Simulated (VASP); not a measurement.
Set up this calculation in VASP 6.6.1, as the native input.

```yaml
Task: single point
Functional: PBE
Potentials_or_basis: VASP PAW PBE potentials, release 64 (Ti_sv)
Cutoff: 500 eV
k_mesh: 11 × 11 × 6
Occupations: fermi-dirac, width 0.1 eV
Spin: no spin polarisation
Dipole_correction: no
Further_INCAR_settings: ALGO = Normal; EDIFF = 1e-06; NBANDS = 19
```

The structure of Ti lies in POSCAR:

```
Ti
1.0
    2.8743253616      0.0000000000      0.0000000000
   -1.4371626808      2.4892388392      0.0000000000
    0.0000000000      0.0000000000      4.5599466753
Ti
2
Direct
    0.3333333333      0.6666666667      0.2500000000
    0.6666666667      0.3333333333      0.7500000000
```

These files were run (other wordings do the same):

INCAR

```
PREC = Accurate ; ENCUT = 500
EDIFF = 1E-6 ; ISMEAR = -1
SIGMA = 0.1 ; LREAL = False
LASPH = True ; NELM = 120
ALGO = Normal ; ISIF = 2
LWAVE = False ; LCHARG = True
GGA = PE ; LELF = True
LVHAR = True ; NBANDS = 19
GGA_COMPAT = False
```

KPOINTS

```
Automatic mesh
0
Gamma
  11 11 6
```

Potentials or basis: VASP PAW PBE potentials, release 64 (Ti_sv).

Run with:

```bash
$ cat potpaw_PBE.64/Ti_sv/POTCAR > POTCAR
$ mpirun -np 1 vasp_std > vasp.out
```

It gave:

* Pressure: 7.8 GPa
* Band gap on the k mesh: zero (bands 12 and 13 overlap by 1.01 eV)

Caveat: the cell stands under pressure.

It took 27 s on 1 thread of Intel(R) Xeon(R) Processor (Emerald Rapids) (shared host), peak memory 0.17 GiB.
